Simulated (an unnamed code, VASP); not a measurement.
SiGe4 in VASP and in the unnamed code

```xyz
10
Lattice="3.1689 0.0000 0.0000 -1.5844 2.7443 0.0000 0.0000 0.0000 21.4422" Properties=species:S:1:pos:R:3 pbc="T T T"
Si    0.0000    1.8296   17.2076
Si    0.0000    1.8296    4.2346
Ge    0.0000    1.8296   12.9257
Ge    0.0000    1.8296    0.0000
Ge    0.0000    1.8296    8.5165
Ge    1.5844    0.9148   15.1747
Ge    1.5844    0.9148   19.2205
Ge    1.5844    0.9148    2.2216
Ge    1.5844    0.9148    6.2675
Ge    1.5844    0.9148   10.7211
```

Alike in both runs: functional PBE; k mesh 6 × 6 × 1; occupations gaussian, width 0.1 eV; no spin polarisation.

The unnamed code relaxed the structure, and its values are those at the end. VASP's run is a single point on that final structure, the one shown.

|  | VASP | unnamed code |
| --- | --- | --- |
| version | VASP 6.6.1 | unnamed code |
| potentials or method | VASP PAW PBE potentials, release 64 (Si, Ge_d) | scalar-relativistic, plane waves, PAW |
| plane-wave cutoff (eV) | 520 | 420 |
| valence electrons in the cell | 120 | 120 |

The unnamed code gave:

* gap on the k mesh at the Fermi level (eV): none
* pressure (GPa): 0.0
* rms of the force components (eV/Å): 0.009

Q: Which values does VASP return?

A: gap on the k mesh at the Fermi level (eV): none; pressure (GPa): 0.0; rms of the force components (eV/Å): 0.010.

A gap of «none» marks a metal or a gap that the smearing closes.

The k mesh is coarse, so the values compare programs but aren't converged.

Cost of the runs:

- unnamed code: 61 s of wall time on 1 thread of an Intel Xeon at 2.7 GHz, started by `dft run input.yaml --threads 1 --pin off --max-ram 2560MiB --backend cpu --events-out ev --progress --plain --runs-dir out`.

Each run was timed once on a host shared with other jobs, which can slow it. The unnamed code's time covers its whole relaxation, of 8 steps. The unnamed code was a development build.
